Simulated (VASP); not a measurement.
# AcCuGe (P-6m2) in VASP: relaxation of shape and atoms at fixed volume with PBEsol

Aim: the relaxation of shape and atoms at fixed volume of AcCuGe with PBEsol.

Everything below comes from runs of VASP 6.6.1. Logs are shortened: lines on timing, memory, paths and dates and some standing lists are left out, and cuts for length are marked.

### Step 1. The cell of the first run

Symmetry: P-6m2, No. 187, hexagonal system. The conventional cell has a = 4.362 Å, b = 4.362 Å, c = 4.484 Å, α = 90.00°, β = 90.00°, γ = 120.00°. Within 4.5 Å of Ac (site symmetry -6m2) lie 6 Cu at 3.37 Å and 6 Ge at 3.37 Å and 8 Ac at 4.36 to 4.48 Å. Within 3.4 Å of Cu (site symmetry -6m2) lie 3 Ge at 2.52 Å and 6 Ac at 3.37 Å. Within 3.4 Å of Ge (site symmetry -6m2) lie 3 Cu at 2.52 Å and 6 Ac at 3.37 Å.

### Step 2. Relaxation of shape and atoms at fixed volume, PBEsol (24.63 Å³/atom)

Input file INCAR:

```
ALGO = Normal ; EDIFF = 1E-6
EDIFFG = -0.04 ; ENCUT = 600
GGA = PS ; IBRION = 2
ISIF = 4 ; ISMEAR = 0
LASPH = T ; LCHARG = F
LREAL = F ; LWAVE = F
NELM = 100 ; NSW = 60
PREC = Accurate ; SIGMA = 0.05
```

Input file KPOINTS:

```
k-points
0
Gamma
  6 6 4
```

Input file POSCAR:

```
AcCuGe
1.0
    4.3619336452      0.0000000000      0.0000000000
   -2.1809668226      3.7775453464      0.0000000000
    0.0000000000      0.0000000000      4.4843577655
Ac Cu Ge
1 1 1
Direct
    0.0000000000      0.0000000000      0.0000000000
    0.6666666667      0.3333333333      0.5000000000
    0.3333333333      0.6666666667      0.5000000000
```

Potentials or basis: VASP PAW PBE potentials, release 64 (Ac, Cu, Ge_d).

Started as:

```console
$ cat potpaw_PBE.64/Ac/POTCAR potpaw_PBE.64/Cu/POTCAR potpaw_PBE.64/Ge_d/POTCAR > POTCAR
$ mpirun -np 1 vasp_std > vasp.out
```

OUTCAR:

```text
EDIFF = 1E-6
   EDIFFG = -0.04
   ENCUT = 600
   GGA = PS
   IBRION = 2
   ISIF = 4
   ISMEAR = 0
   LASPH = T
   LREAL = F
   NELM = 100
   NSW = 60
   PREC = Accurate

 ion  position               nearest neighbor table
   1  0.000  0.000  0.000-
   2  0.667  0.333  0.500-   3 2.52   3 2.52   3 2.52
   3  0.333  0.667  0.500-   2 2.52   2 2.52   2 2.52

  LATTYP: Found a hexagonal cell.
 ALAT       =     4.3619336452
 C/A-ratio  =     1.0280664793

  Lattice vectors:

 A1 = (   4.3619336452,   0.0000000000,   0.0000000000)
 A2 = (  -2.1809668226,   3.7775453464,   0.0000000000)
 A3 = (   0.0000000000,   0.0000000000,   4.4843577655)

Analysis of symmetry for initial positions (statically):
=====================================================================
 Subroutine PRICEL returns:
 Original cell was already a primitive cell.

 Routine SETGRP: Setting up the symmetry group for a
 hexagonal supercell.

 Subroutine GETGRP returns: Found 12 space group operations
 (whereof 12 operations were pure point group operations)
 out of a pool of 24 trial point group operations.

The static configuration has the point symmetry D_3h.

Analysis of symmetry for dynamics (positions and initial velocities):
=====================================================================
 Subroutine PRICEL returns:
 Original cell was already a primitive cell.

 Routine SETGRP: Setting up the symmetry group for a
 hexagonal supercell.

 Subroutine GETGRP returns: Found 12 space group operations
 (whereof 12 operations were pure point group operations)
 out of a pool of 24 trial point group operations.

The dynamic configuration has the point symmetry D_3h.

 Subroutine INISYM returns: Found 12 space group operations
 (whereof 12 operations are pure point group operations),
 and found     1 'primitive' translations

----------------------------------------------------------------------------------------

                                     Primitive cell

  volume of cell :      73.8906

  direct lattice vectors                    reciprocal lattice vectors
     4.361933645  0.000000000  0.000000000     0.229256124  0.132361085  0.000000000
    -2.180966823  3.777545346  0.000000000     0.000000000  0.264722170  0.000000000
     0.000000000  0.000000000  4.484357766     0.000000000  0.000000000  0.222997373

  length of vectors
     4.361933645  4.361933645  4.484357766     0.264722170  0.264722170  0.222997373

  position of ions in fractional coordinates (direct lattice)
     0.000000000  0.000000000  0.000000000
     0.666666667  0.333333333  0.500000000
     0.333333333  0.666666667  0.500000000

  ion indices of the primitive-cell ions
   primitive index   ion index
                 1           1
                 2           2
                 3           3

----------------------------------------------------------------------------------------

 KPOINTS: k-points

Automatic generation of k-mesh.
 Grid dimensions read from file:
 generate k-points for:    6    6    4

 Generating k-lattice:

  Cartesian coordinates                     Fractional coordinates (reciprocal lattice)
     0.038209354  0.022060181  0.000000000     0.166666667  0.000000000  0.000000000
     0.000000000  0.044120362  0.000000000     0.000000000  0.166666667  0.000000000
     0.000000000  0.000000000  0.055749343     0.000000000  0.000000000  0.250000000

  Length of vectors
     0.044120362  0.044120362  0.055749343

  Shift w.r.t. Gamma in fractional coordinates (k-lattice)
[... 42 lines left out ...]
   ISPIN  =      1    spin polarized calculation?
   LNONCOLLINEAR =      F non collinear calculations
   LSORBIT =      F    spin-orbit coupling
   LASPH  =      T    aspherical Exc in radial PAW
   ENCUT  =  600.0 eV  44.10 Ry    6.64 a.u.   8.71  8.71  8.96*2*pi/ulx,y,z
   NELM   =    100;   NELMIN=  2; NELMDL= -5     # of ELM steps
   EDIFF  = 0.1E-05   stopping-criterion for ELM
   LREAL  =      F    real-space projection
   EDIFFG = -.4E-01   stopping-criterion for IOM
   NSW    =     60    number of steps for IOM
   IBRION =      2    ionic relax: 0-MD 1-quasi-New 2-CG
   NFREE  =      1    steps in history (QN), initial steepest desc. (CG)
   ISIF   =      4    stress and relaxation
   ISYM   =      2    0-nonsym 1-usesym 2-fastsym
   POTIM  = 0.5000    time-step for ionic-motion
   TEBEG  =    0.0;   TEEND  =   0.0 temperature during run
   PSTRESS=    0.0 pullay stress
   NELECT =      36.0000    total number of electrons
   NUPDOWN=      -1.0000    fix difference up-down
   EMIN   =  10.00;   EMAX   =-10.00  energy-range for DOS
[... 5 lines left out ...]
     AMIX     =   0.40;   BMIX     =  1.00
     AMIX_MAG =   1.60;   BMIX_MAG =  1.00
  volume/ion in A,a.u.               =      24.63       166.21
  Fermi-wavevector in a.u.,A,eV,Ry     =   1.288188  2.434323 22.577902  1.659429
  Thomas-Fermi vector in A             =   2.420157
   LORBIT       =      0    0 simple, 1 ext, 2 COOP (PROOUT), +10 PAW based schemes
   GGA     = PS    functional components
   LHFCALC =     F    Hartree Fock is set to
   AEXX    =    0.0000 exact exchange contribution
   IVDW    =     0    specifies the selected vdW correction
   LEPSILON=     F    determine dielectric tensor
   LRPA    =     F    only Hartree local field effects (RPA)
 conjugate gradient relaxation of ions
 non-spin polarized calculation
 Gauss-broadening in eV      SIGMA  =   0.05
  energy-cutoff  :      600.00
  volume of cell :       73.89
 maximum number of plane-waves:      2484
 NGX is ok and might be reduce to    36
   NGX = 17   NGY = 17   NGZ = 17

--------------------------------------- Ionic step        1  -------------------------------------------

 number of electron      35.9999992 magnetization

 Free energy of the ion-electron system (eV)
  ---------------------------------------------------
  ext. energy  EPLUGINS =         0.00000000
  ---------------------------------------------------
  free energy    TOTEN  =       -15.42554777 eV

  energy without entropy =      -15.42063904  energy(sigma->0) =      -15.42309341

------------------------ aborting loop because EDIFF is reached ----------------------------------------

  FORCE on cell =-STRESS in cart. coord.  units (eV):
  Direction    XX          YY          ZZ          XY          YZ          ZX
  --------------------------------------------------------------------------------------
  -------------------------------------------------------------------------------------
  Total       -2.0328728     -2.0328728     -2.3009046      0.0000000      0.0000000      0.0000000
  in kB      -44.0790051    -44.0790051    -49.8907686      0.0000000      0.0000000      0.0000000
  external PRESSURE =     -46.0162596 kB  Pullay stress =       0.0000000 kB

 VOLUME and BASIS-vectors are now :
 -----------------------------------------------------------------------------
  energy-cutoff  :      600.00
  volume of cell :       73.89
      direct lattice vectors                 reciprocal lattice vectors
     4.361933645  0.000000000  0.000000000     0.229256124  0.132361085  0.000000000
    -2.180966823  3.777545346  0.000000000     0.000000000  0.264722170  0.000000000
     0.000000000  0.000000000  4.484357766     0.000000000  0.000000000  0.222997373

 POSITION                                       TOTAL-FORCE (eV/Angst)
 -----------------------------------------------------------------------------------
      0.00000      0.00000      0.00000         0.000000      0.000000      0.000000
      2.18097      1.25918      2.24218         0.000000     -0.000000      0.000000
     -0.00000      2.51836      2.24218        -0.000000     -0.000000      0.000000
 -----------------------------------------------------------------------------------
    total drift:                               -0.000001      0.000001     -0.000000

  FREE ENERGIE OF THE ION-ELECTRON SYSTEM (eV)
  ---------------------------------------------------
  free  energy   TOTEN  =       -15.4255477685 eV

  energy  without entropy=      -15.4206390428  energy(sigma->0) =      -15.42309341

--------------------------------------- Ionic step        2  -------------------------------------------

 number of electron      35.9999992 magnetization

 Free energy of the ion-electron system (eV)
  ---------------------------------------------------
  ext. energy  EPLUGINS =         0.00000000
  ---------------------------------------------------
  free energy    TOTEN  =       -15.42610044 eV

  energy without entropy =      -15.42179323  energy(sigma->0) =      -15.42394683

 E-fermi :   6.1627     XC(G=0): -10.5981

 val. band max:        6.1353352218   @ k =   0.5000  -0.0000   0.0000
 cond. band min:       6.1815484748   @ k =   0.0000   0.0000   0.0000
 fundamental gap:      0.0462132530
 Fermi energy:         6.1626514030

 k-point     1 :       0.0000    0.0000    0.0000
  band No.  band energies     occupation
      1     -28.8989      2.00000
      2     -17.3202      2.00000
      3     -17.3178      2.00000
      4     -17.3178      2.00000
      5     -17.3172      2.00000
      6     -17.3172      2.00000
[... 514 lines left out ...]
     21      10.1946      0.00000
     22      10.4190      0.00000

------------------------ aborting loop because EDIFF is reached ----------------------------------------

  FORCE on cell =-STRESS in cart. coord.  units (eV):
  Direction    XX          YY          ZZ          XY          YZ          ZX
  --------------------------------------------------------------------------------------
  -------------------------------------------------------------------------------------
  Total       -2.0517560     -2.0517560     -2.1645359      0.0000000      0.0000000      0.0000000
  in kB      -44.4884519    -44.4884519    -46.9338722      0.0000000      0.0000000      0.0000000
  external PRESSURE =     -45.3035920 kB  Pullay stress =       0.0000000 kB

 VOLUME and BASIS-vectors are now :
 -----------------------------------------------------------------------------
  energy-cutoff  :      600.00
  volume of cell :       73.89
      direct lattice vectors                 reciprocal lattice vectors
     4.368209590  0.000000000  0.000000000     0.228926744  0.132170917 -0.000000000
    -2.184104795  3.782980474  0.000000000     0.000000000  0.264341835 -0.000000000
     0.000000000  0.000000000  4.471481385     0.000000000  0.000000000  0.223639531

 POSITION                                       TOTAL-FORCE (eV/Angst)
 -----------------------------------------------------------------------------------
      0.00000      0.00000      0.00000        -0.000000     -0.000000      0.000000
      2.18410      1.26099      2.23574        -0.000000     -0.000000      0.000000
     -0.00000      2.52199      2.23574         0.000000      0.000000      0.000000
 -----------------------------------------------------------------------------------
    total drift:                               -0.000001      0.000001     -0.000000

  FREE ENERGIE OF THE ION-ELECTRON SYSTEM (eV)
  ---------------------------------------------------
  free  energy   TOTEN  =       -15.4261004350 eV

  energy  without entropy=      -15.4217932277  energy(sigma->0) =      -15.42394683

 reached required accuracy - stopping structural energy minimisation
```

It took 50 s on 1 thread of Intel Xeon 6975P-C (Granite Rapids), shared host; peak memory 0.25 GiB.

Results:

```
Free energy               : -15.4261 eV
Energy gained by relaxing : 0.2 meV/atom
Ionic steps               : 2
Pressure after relaxing   : -4.5 GPa
Band gap on the k mesh    : zero (bands 18 and 19 overlap by 0.96 eV)
```

Stress tensor (GPa, compression positive):
```
-4.45  0.00  0.00
 0.00 -4.45  0.00
 0.00  0.00 -4.69
```

Step by step:
```tsv
step	energy change (eV)	largest force (eV/Å)	pressure (GPa)	volume (Å³)
1	0.0000	0.0000	-4.60	73.89
2	-0.0006	0.0000	-4.53	73.89
```

Final structure:
```cif
data_structure
_symmetry_space_group_name_H-M 'P 1'
_symmetry_Int_Tables_number 1
_cell_length_a 4.3682
_cell_length_b 4.3682
_cell_length_c 4.4715
_cell_angle_alpha 90.000
_cell_angle_beta 90.000
_cell_angle_gamma 120.000
_cell_volume 73.89
loop_
_atom_site_label
_atom_site_type_symbol
_atom_site_fract_x
_atom_site_fract_y
_atom_site_fract_z
_atom_site_occupancy
Ac1 Ac 0.00000 0.00000 0.00000 1
Cu1 Cu 0.66667 0.33333 0.50000 1
Ge1 Ge 0.33333 0.66667 0.50000 1
```

Levels at points of the mesh, in eV from the Fermi level:
```tsv
k point	band 16	band 17	band 18	band 19	band 20	band 21
(0.00, 0.00, 0.00)	-0.15	-0.15	0.02	0.03	0.82	3.77
(0.50, 0.00, 0.00)	-2.79	-0.65	-0.37	-0.03	2.62	3.55
(0.00, 0.00, 0.50)	-2.75	0.93	0.93	1.97	1.97	2.03
(0.50, 0.00, 0.50)	-2.62	-1.58	-1.41	0.36	2.82	4.60
```

Caveat: the PAW data sets were made with another functional, which shifts forces and pressure a little; spin-orbit coupling is left out, which moves the levels of the heavy elements.

The gap in the log of VASP goes by the Fermi energy; the results here count the filled bands.